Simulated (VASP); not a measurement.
# InSe2 (Pmn2_1) in VASP: further runs

Runs on InSe2. Level: LDA. Tasks: single point.

All numbers are computed with VASP 6.6.1; they aren't measurements. Logs are shortened: lines on timing, memory, paths and dates and some standing lists are left out, and cuts for length are marked.

## (1) The cell of the first run

Symmetry: Pmn2_1, No. 31, orthorhombic system. The conventional cell has a = 3.807 Å, b = 9.216 Å, c = 3.807 Å, α = 90.00°, β = 90.00°, γ = 90.00°. In (site symmetry m) has 9 Se at 2.75 to 3.51 Å within 3.6 Å. Se (site symmetry m) has 5 In at 2.75 to 3.08 Å and 11 Se at 3.64 to 3.85 Å within 3.9 Å. Within 3.6 Å of Se (site symmetry m) lie 4 Se at 2.71 Å and 4 In at 2.97 to 3.51 Å.

## (2) Single point, LDA (atoms displaced along several vibrational modes)

INCAR reads:

```
  ALGO = Normal
  EDIFF = 1E-6
  ENCUT = 500
  GGA = CA
  GGA_COMPAT = F
  ISIF = 2
  ISMEAR = 0
  LASPH = T
  LCHARG = T
  LELF = T
  LREAL = F
  LVHAR = T
  LWAVE = F
  NBANDS = 34
  NELM = 120
  PREC = Accurate
  SIGMA = 0.15
```

KPOINTS reads:

```
k-points
0
Gamma
  10 10 6
```

POSCAR reads:

```
InSe2
1.0
    3.8072695595      0.0000000000      0.0000000000
    0.0000000000      3.8072695595      0.0000000000
    0.0000000000      0.0000000000      9.2163978104
In Se
2 4
Direct
    0.0346302271      0.5000000000      0.7017381071
    0.5346302271      0.0000000000      0.2982618929
    0.0284468353      0.5000000000      0.3672048316
    0.5284468353      0.0000000000      0.6327951684
   -0.0787966272      0.0000000000      0.0178160712
    0.4212033728      0.5000000000     -0.0178160712
```

Potentials or basis: VASP PAW LDA potentials, release 64 (In_d, Se).

Run with:

```
$ cat potpaw_LDA.64/In_d/POTCAR potpaw_LDA.64/Se/POTCAR > POTCAR
$ mpirun -np 1 vasp_std > vasp.out
```

OUTCAR:

```text
EDIFF = 1E-6
   ENCUT = 500
   GGA = CA
   ISIF = 2
   ISMEAR = 0
   LASPH = T
   LREAL = F
   NELM = 120
   PREC = Accurate

 ion  position               nearest neighbor table
   1  0.035  0.500  0.702-   4 2.75   4 2.75   4 2.78   4 2.78   6 2.97   3 3.08
   2  0.535  0.000  0.298-   3 2.75   3 2.75   3 2.78   3 2.78   5 2.97   4 3.08
   3  0.028  0.500  0.367-   2 2.75   2 2.75   2 2.78   2 2.78   1 3.08
   4  0.528  0.000  0.633-   1 2.75   1 2.75   1 2.78   1 2.78   2 3.08
   5  0.921  0.000  0.018-   6 2.71   6 2.71   6 2.71   6 2.71   2 2.97
   6  0.421  0.500  0.982-   5 2.71   5 2.71   5 2.71   5 2.71   1 2.97

  LATTYP: Found a simple tetragonal cell.
 ALAT       =     3.8072695595
 C/A-ratio  =     2.4207368736

  Lattice vectors:

 A1 = (   3.8072695595,   0.0000000000,   0.0000000000)
 A2 = (   0.0000000000,   3.8072695595,   0.0000000000)
 A3 = (   0.0000000000,   0.0000000000,   9.2163978104)

Analysis of symmetry for initial positions (statically):
=====================================================================
 Subroutine PRICEL returns:
 Original cell was already a primitive cell.

 Routine SETGRP: Setting up the symmetry group for a
 simple tetragonal supercell.

 Subroutine GETGRP returns: Found  4 space group operations
 (whereof  2 operations were pure point group operations)
 out of a pool of 16 trial point group operations.

The static configuration has the point symmetry C_1h.
 The point group associated with its full space group is C_2v.

Analysis of symmetry for dynamics (positions and initial velocities):
=====================================================================
 Subroutine PRICEL returns:
 Original cell was already a primitive cell.

 Routine SETGRP: Setting up the symmetry group for a
 simple tetragonal supercell.

 Subroutine GETGRP returns: Found  4 space group operations
 (whereof  2 operations were pure point group operations)
 out of a pool of 16 trial point group operations.

The dynamic configuration has the point symmetry C_1h.
 The point group associated with its full space group is C_2v.

 Subroutine INISYM returns: Found  4 space group operations
 (whereof  2 operations are pure point group operations),
 and found     1 'primitive' translations

----------------------------------------------------------------------------------------

                                     Primitive cell

  volume of cell :     133.5945

  direct lattice vectors                    reciprocal lattice vectors
     3.807269559  0.000000000  0.000000000     0.262655424  0.000000000  0.000000000
     0.000000000  3.807269559  0.000000000     0.000000000  0.262655424  0.000000000
     0.000000000  0.000000000  9.216397810     0.000000000  0.000000000  0.108502261

  length of vectors
     3.807269559  3.807269559  9.216397810     0.262655424  0.262655424  0.108502261

  position of ions in fractional coordinates (direct lattice)
     0.034630227  0.500000000  0.701738107
     0.534630227  0.000000000  0.298261893
     0.028446835  0.500000000  0.367204832
     0.528446835  0.000000000  0.632795168
     0.921203373  0.000000000  0.017816071
     0.421203373  0.500000000  0.982183929

  ion indices of the primitive-cell ions
   primitive index   ion index
                 1           1
                 2           2
                 3           3
                 4           4
                 5           5
                 6           6

----------------------------------------------------------------------------------------

 KPOINTS: k-points

Automatic generation of k-mesh.
 Grid dimensions read from file:
 generate k-points for:   10   10    6

 Generating k-lattice:

  Cartesian coordinates                     Fractional coordinates (reciprocal lattice)
     0.026265542  0.000000000  0.000000000     0.100000000  0.000000000  0.000000000
     0.000000000  0.026265542  0.000000000     0.000000000  0.100000000  0.000000000
     0.000000000  0.000000000  0.018083710     0.000000000  0.000000000  0.166666667

  Length of vectors
     0.026265542  0.026265542  0.018083710

  Shift w.r.t. Gamma in fractional coordinates (k-lattice)
     0.000000000  0.000000000  0.000000000

 Subroutine IBZKPT returns following result:
 ===========================================

 Found    144 irreducible k-points:

 Following reciprocal coordinates:
            Coordinates               Weight
  0.000000  0.000000  0.000000      1.000000
  0.100000  0.000000  0.000000      2.000000
  0.000000  0.100000  0.000000      2.000000
  0.200000  0.000000  0.000000      2.000000
  0.000000  0.200000  0.000000      2.000000
  0.300000  0.000000  0.000000      2.000000
[... 16 lines left out ...]
 -0.200000  0.300000  0.000000      4.000000
  0.400000  0.200000  0.000000      4.000000
 [... further k-points ...]
   k-points           NKPTS =    144   k-points in BZ     NKDIM =    144   number of bands    NBANDS=     34
   number of dos      NEDOS =    301   number of ions     NIONS =      6
   total plane-waves  NPLWV =  54880
   dimension x,y,z NGX =    28 NGY =   28 NGZ =   70
   dimension x,y,z NGXF=    56 NGYF=   56 NGZF=  140
   ions per type =               2   4
   NGX,Y,Z   is equivalent  to a cutoff of  12.23, 12.23, 12.63 a.u.
   NGXF,Y,Z  is equivalent  to a cutoff of  24.45, 24.45, 25.25 a.u.
 SYSTEM =  unknown system
   PREC   = accura    normal or accurate (medium, high low for compatibility)
   ISTART =      0    job   : 0-new  1-cont  2-samecut
   ICHARG =      2    charge: 1-file 2-atom 10-const
   ISPIN  =      1    spin polarized calculation?
   LNONCOLLINEAR =      F non collinear calculations
   LSORBIT =      F    spin-orbit coupling
   LASPH  =      T    aspherical Exc in radial PAW
   ENCUT  =  500.0 eV  36.75 Ry    6.06 a.u.   6.94  6.94 16.80*2*pi/ulx,y,z
   NELM   =    120;   NELMIN=  2; NELMDL= -5     # of ELM steps
   EDIFF  = 0.1E-05   stopping-criterion for ELM
   LREAL  =      F    real-space projection
   EDIFFG = 0.1E-04   stopping-criterion for IOM
   NSW    =      0    number of steps for IOM
   IBRION =     -1    ionic relax: 0-MD 1-quasi-New 2-CG
   NFREE  =      0    steps in history (QN), initial steepest desc. (CG)
   ISIF   =      2    stress and relaxation
   ISYM   =      2    0-nonsym 1-usesym 2-fastsym
   POTIM  = 0.5000    time-step for ionic-motion
   TEBEG  =    0.0;   TEEND  =   0.0 temperature during run
   PSTRESS=    0.0 pullay stress
   NELECT =      50.0000    total number of electrons
   NUPDOWN=      -1.0000    fix difference up-down
   EMIN   =  10.00;   EMAX   =-10.00  energy-range for DOS
   EFERMI =   0.00;   METHOD = LEGACY
   ISMEAR =     0;   SIGMA  =   0.15  broadening in eV -4-tet -1-fermi 0-gaus
   EFERMI_NEDOS =   21; number of points for ismear=-14 and -15
   IALGO  =     38    algorithm
   IMIX   =      4    mixing-type and parameters
     AMIX     =   0.40;   BMIX     =  1.00
     AMIX_MAG =   1.60;   BMIX_MAG =  1.00
  volume/ion in A,a.u.               =      22.27       150.26
  Fermi-wavevector in a.u.,A,eV,Ry     =   1.179783  2.229466 18.937774  1.391887
  Thomas-Fermi vector in A             =   2.316087
   LORBIT       =      0    0 simple, 1 ext, 2 COOP (PROOUT), +10 PAW based schemes
   GGA     = CA    functional components
   LHFCALC =     F    Hartree Fock is set to
   AEXX    =    0.0000 exact exchange contribution
   IVDW    =     0    specifies the selected vdW correction
   LEPSILON=     F    determine dielectric tensor
   LRPA    =     F    only Hartree local field effects (RPA)
 non-spin polarized calculation
 Gauss-broadening in eV      SIGMA  =   0.15
  energy-cutoff  :      500.00
  volume of cell :      133.59
 maximum number of plane-waves:      3418
   NGX = 13   NGY = 13   NGZ = 33

 number of electron      49.9999988 magnetization

 Free energy of the ion-electron system (eV)
  ---------------------------------------------------
  ext. energy  EPLUGINS =         0.00000000
  ---------------------------------------------------
  free energy    TOTEN  =       -24.52645832 eV

  energy without entropy =      -24.50421668  energy(sigma->0) =      -24.51533750

 E-fermi :   6.0351     XC(G=0): -10.5518

 val. band max:        6.0262063748   @ k =   0.1000   0.0000   0.3333
 cond. band min:       6.0512058728   @ k =  -0.2000   0.5000   0.1667
 fundamental gap:      0.0249994981
 Fermi energy:         6.0350663542

 k-point     1 :       0.0000    0.0000    0.0000
  band No.  band energies     occupation
      1      -9.6129      2.00000
      2      -8.7993      2.00000
      3      -8.7262      2.00000
      4      -8.4966      2.00000
      5      -8.4896      2.00000
      6      -8.4278      2.00000
[... 26 lines left out ...]
     33      12.2236      0.00000
     34      12.3638      0.00000

 k-point     2 :       0.1000    0.0000    0.0000
  band No.  band energies     occupation
      1      -9.5301      2.00000
      2      -8.7779      2.00000
      3      -8.6957      2.00000
      4      -8.4888      2.00000
      5      -8.4821      2.00000
      6      -8.4346      2.00000
[... 26 lines left out ...]
     33      12.0903      0.00000
     34      12.3644      0.00000

 k-point     3 :       0.0000    0.1000    0.0000
  band No.  band energies     occupation
      1      -9.5300      2.00000
      2      -8.7777      2.00000
      3      -8.6960      2.00000
      4      -8.4895      2.00000
      5      -8.4820      2.00000
      6      -8.4361      2.00000
[... 26 lines left out ...]
     33      11.8383      0.00000
     34      12.5428      0.00000
[... 704 lines left out ...]
 k-point    23 :      -0.2000    0.3000    0.0000
  band No.  band energies     occupation
      1      -8.7277      2.00000
      2      -8.7216      2.00000
      3      -8.6865      2.00000
      4      -8.4858      2.00000
      5      -8.4577      2.00000
      6      -8.4560      2.00000
[... 26 lines left out ...]
     33      11.2128      0.00000
     34      12.7381      0.00000

 k-point    24 :       0.4000    0.2000    0.0000
  band No.  band energies     occupation
      1      -8.7439      2.00000
      2      -8.7330      2.00000
      3      -8.5680      2.00000
      4      -8.5012      2.00000
      5      -8.4765      2.00000
      6      -8.4736      2.00000
[... 26 lines left out ...]
     33      11.8869      0.00000
     34      12.1202      0.00000

 [... further k-points ...]

------------------------ aborting loop because EDIFF is reached ----------------------------------------

  FORCE on cell =-STRESS in cart. coord.  units (eV):
  Direction    XX          YY          ZZ          XY          YZ          ZX
  --------------------------------------------------------------------------------------
  -------------------------------------------------------------------------------------
  Total       -0.7321572      1.1572355      0.5930092      0.0000000      0.0000000      0.0000000
  in kB       -8.7806463     13.8785432      7.1118655      0.0000000      0.0000000      0.0000000
  external PRESSURE =       4.0699208 kB  Pullay stress =       0.0000000 kB

 VOLUME and BASIS-vectors are now :
 -----------------------------------------------------------------------------
  energy-cutoff  :      500.00
  volume of cell :      133.59
      direct lattice vectors                 reciprocal lattice vectors
     3.807269559  0.000000000  0.000000000     0.262655424  0.000000000  0.000000000
     0.000000000  3.807269559  0.000000000     0.000000000  0.262655424  0.000000000
     0.000000000  0.000000000  9.216397810     0.000000000  0.000000000  0.108502261

 POSITION                                       TOTAL-FORCE (eV/Angst)
 -----------------------------------------------------------------------------------
      0.13185      1.90363      6.46750         0.012300      0.000000     -0.052411
      2.03548      0.00000      2.74890         0.012300      0.000000      0.052411
      0.10830      1.90363      3.38431         0.128069      0.000000      0.032470
      2.01194      0.00000      5.83209         0.128069      0.000000     -0.032470
      3.50727      0.00000      0.16420        -0.140369      0.000000     -0.133525
      1.60363      1.90363      9.05220        -0.140369      0.000000      0.133525
 -----------------------------------------------------------------------------------
    total drift:                               -0.000276      0.000000     -0.000002

  FREE ENERGIE OF THE ION-ELECTRON SYSTEM (eV)
  ---------------------------------------------------
  free  energy   TOTEN  =       -24.5264583189 eV

  energy  without entropy=      -24.5042166833  energy(sigma->0) =      -24.51533750
```

It took 11 min on 1 thread of Oxide Virtual Turin-like, shared host; peak memory 0.51 GiB.

Results:

| Property | Result |
| --- | --- |
| Free energy | -24.5265 eV |
| Pressure | 0.4 GPa |
| Largest force | 0.194 eV/Å |
| Band gap on the k mesh | zero (bands 25 and 26 overlap by 2.11 eV) |

Forces on the atoms (eV/Å):
```
In   0.012  0.000 -0.052
In   0.012  0.000  0.052
Se   0.128  0.000  0.032
Se   0.128  0.000 -0.032
Se  -0.140  0.000 -0.134
Se  -0.140  0.000  0.134
```

Stress tensor (GPa, compression positive):
```
-0.88  0.00  0.00
 0.00  1.39  0.00
 0.00  0.00  0.71
```

Caveat: the cell differs from its parent crystal (atoms displaced along several vibrational modes); spin-orbit coupling is left out, which moves the levels of the heavy elements.

## (3) Single point, LDA (atoms displaced along several vibrational modes)

INCAR reads:

```
PREC = Accurate
ENCUT = 500
EDIFF = 1E-6
ISMEAR = 0
SIGMA = 0.15
LREAL = False
LASPH = True
NELM = 120
ALGO = Normal
ISIF = 2
LWAVE = False
LCHARG = False
NBANDS = 34
GGA_COMPAT = False
```

KPOINTS reads:

```
Automatic mesh
0
Gamma
  10 10 6
```

Changes to POSCAR since step 2:

```diff
@@ -12,3 +12,3 @@
     0.5284468353      0.0000000000      0.6327951684
-   -0.0787966272      0.0000000000      0.0178160712
-    0.4212033728      0.5000000000     -0.0178160712
+   -0.0787966272      0.0000000000     -0.0059350737
+    0.4212033728      0.5000000000      0.0059350737
```

Potentials or basis: VASP PAW LDA potentials, release 64 (In_d, Se).

Run with:

```
$ cat potpaw_LDA.64/In_d/POTCAR potpaw_LDA.64/Se/POTCAR > POTCAR
$ mpirun -np 1 vasp_std > vasp.out
```

OUTCAR:

```text
PREC = Accurate
   ENCUT = 500
   EDIFF = 1E-6
   ISMEAR = 0
   LREAL = False
   LASPH = True
   NELM = 120
   ISIF = 2

 ion  position               nearest neighbor table
   1  0.035  0.500  0.702-   4 2.75   4 2.75   4 2.78   4 2.78   3 3.08   6 3.17   5 3.33   5 3.33

   2  0.535  0.000  0.298-   3 2.75   3 2.75   3 2.78   3 2.78   4 3.08   5 3.17   6 3.33   6 3.33

   3  0.028  0.500  0.367-   2 2.75   2 2.75   2 2.78   2 2.78   1 3.08
   4  0.528  0.000  0.633-   1 2.75   1 2.75   1 2.78   1 2.78   2 3.08
   5  0.921  0.000  0.994-   6 2.69   6 2.69   6 2.69   6 2.69   2 3.17   1 3.33   1 3.33
   6  0.421  0.500  0.006-   5 2.69   5 2.69   5 2.69   5 2.69   1 3.17   2 3.33   2 3.33

  LATTYP: Found a simple tetragonal cell.
 ALAT       =     3.8072695595
 C/A-ratio  =     2.4207368736

  Lattice vectors:

 A1 = (   3.8072695595,   0.0000000000,   0.0000000000)
 A2 = (   0.0000000000,   3.8072695595,   0.0000000000)
 A3 = (   0.0000000000,   0.0000000000,   9.2163978104)

Analysis of symmetry for initial positions (statically):
=====================================================================
 Subroutine PRICEL returns:
 Original cell was already a primitive cell.

 Routine SETGRP: Setting up the symmetry group for a
[... 185 lines left out ...]
 k-point     1 :       0.0000    0.0000    0.0000
  band No.  band energies     occupation
      1      -9.6490      2.00000
      2      -8.8092      2.00000
      3      -8.7379      2.00000
      4      -8.5015      2.00000
      5      -8.4957      2.00000
      6      -8.4344      2.00000
[... 877 lines left out ...]
     33      11.6166      0.00000
     34      12.1637      0.00000

 [... further k-points ...]

------------------------ aborting loop because EDIFF is reached ----------------------------------------

  FORCE on cell =-STRESS in cart. coord.  units (eV):
  Direction    XX          YY          ZZ          XY          YZ          ZX
  --------------------------------------------------------------------------------------
  -------------------------------------------------------------------------------------
  Total        0.3371044      0.4467883      0.1168096      0.0000000      0.0000000      0.0000000
  in kB        4.0428396      5.3582618      1.4008786      0.0000000      0.0000000      0.0000000
  external PRESSURE =       3.6006600 kB  Pullay stress =       0.0000000 kB

 VOLUME and BASIS-vectors are now :
 -----------------------------------------------------------------------------
  energy-cutoff  :      500.00
  volume of cell :      133.59
      direct lattice vectors                 reciprocal lattice vectors
     3.807269559  0.000000000  0.000000000     0.262655424  0.000000000  0.000000000
     0.000000000  3.807269559  0.000000000     0.000000000  0.262655424  0.000000000
     0.000000000  0.000000000  9.216397810     0.000000000  0.000000000  0.108502261

 POSITION                                       TOTAL-FORCE (eV/Angst)
 -----------------------------------------------------------------------------------
      0.13185      1.90363      6.46750         0.038934      0.000000      0.029159
      2.03548      0.00000      2.74890         0.038934      0.000000     -0.029159
      0.10830      1.90363      3.38431         0.020189      0.000000      0.000808
      2.01194      0.00000      5.83209         0.020189      0.000000     -0.000808
      3.50727      0.00000      9.16170        -0.059122      0.000000      0.162718
      1.60363      1.90363      0.05470        -0.059122      0.000000     -0.162718
 -----------------------------------------------------------------------------------
    total drift:                               -0.000284      0.000000     -0.000002

  FREE ENERGIE OF THE ION-ELECTRON SYSTEM (eV)
  ---------------------------------------------------
  free  energy   TOTEN  =       -24.4859336695 eV

  energy  without entropy=      -24.4599418454  energy(sigma->0) =      -24.47293776
```

It took 12 min on 1 thread of Oxide Virtual Turin-like, shared host; peak memory 0.52 GiB.

Results:

- Free energy: -24.4859 eV
- Pressure: 0.4 GPa
- Largest force: 0.173 eV/Å
- Band gap on the k mesh: zero (bands 25 and 26 overlap by 2.06 eV)

Forces on the atoms (eV/Å):
```
In   0.039  0.000  0.029
In   0.039  0.000 -0.029
Se   0.020  0.000  0.001
Se   0.020  0.000 -0.001
Se  -0.059  0.000  0.163
Se  -0.059  0.000 -0.163
```

Levels at points of the mesh, in eV from the Fermi level:
| k point | band 23 | band 24 | band 25 | band 26 | band 27 | band 28 |
| --- | --- | --- | --- | --- | --- | --- |
| (0.00, 0.00, 0.00) | -1.91 | -1.88 | 0.23 | 0.71 | 2.98 | 3.04 |
| (0.50, 0.00, 0.00) | -1.40 | -1.40 | -1.04 | -1.04 | 2.03 | 2.03 |
| (0.00, 0.50, 0.00) | -1.27 | -1.27 | -1.02 | -1.02 | 1.90 | 1.90 |
| (0.50, 0.50, 0.00) | -1.62 | -1.62 | -1.06 | -1.06 | 2.63 | 2.63 |
| (0.00, 0.00, 0.50) | -1.79 | -0.88 | 0.14 | 0.76 | 1.94 | 2.98 |
| (0.50, 0.00, 0.50) | -1.05 | -1.05 | -0.99 | -0.99 | 1.30 | 1.30 |
| (0.00, 0.50, 0.50) | -1.06 | -1.06 | -0.82 | -0.82 | 1.16 | 1.16 |
| (0.50, 0.50, 0.50) | -2.31 | -2.31 | -1.16 | -1.16 | 3.58 | 3.58 |

Caveat: the cell differs from its parent crystal (atoms displaced along several vibrational modes); spin-orbit coupling is left out, which moves the levels of the heavy elements.

The gap in the log of VASP goes by the Fermi energy; the results here count the filled bands.